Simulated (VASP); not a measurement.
Input of a VASP 6.6.1 run:

File INCAR:

```
PREC = Accurate
ENCUT = 1330
EDIFF = 1E-6
ISMEAR = 0
SIGMA = 0.01
LREAL = F
LASPH = T
NELM = 120
ALGO = Normal
ISIF = 2
LWAVE = F
LCHARG = F
GGA = PE
NBANDS = 20
GGA_COMPAT = F
```

The input KPOINTS:

```
regular mesh
0
Gamma
  8 8 8
```

POSCAR

```
ScAlN2
1.0
    1.5276922857      0.8820135524      4.9358422706
   -1.5276922857      0.8820135524      4.9358422706
    0.0000000000     -1.7640271048      4.9358422706
Sc Al N
1 1 2
Direct
    1.0000000000      0.0000000000      0.0000000000
    0.5000000000      0.5000000000      0.5000000000
    0.2435541991      0.2435541991      0.2435541991
    0.7564458009      0.7564458009      0.7564458009
```

Potentials or basis: VASP PAW PBE potentials, release 64 (Sc_sv, Al, N_h).

Launch:

```sh
$ cat potpaw_PBE.64/Sc_sv/POTCAR potpaw_PBE.64/Al/POTCAR potpaw_PBE.64/N_h/POTCAR > POTCAR
$ mpirun -np 1 vasp_std > vasp.out
```

Question: Estimate the band gap on the k mesh.

Answer: 0.78 eV (least direct gap 2.60 eV).

Question: What does it give for the largest force?

Answer: 0.070 eV/Å.

Question: Estimate the pressure.

Answer: 0.6 GPa.

Forces on the atoms (eV/Å):
```
Sc   0.000  0.000  0.000
Al   0.000  0.000  0.000
N    0.000  0.000 -0.070
N    0.000  0.000  0.070
```

Caveat: semilocal functionals underestimate gaps, and a narrow one can read as zero. A k mesh can miss the band edges.

The PBE single point behind this (4 atoms in its input) took 11 min of wall time on one MPI rank of Intel Xeon Platinum 8259CL (Skylake/Cascade Lake). The host was shared with other jobs.
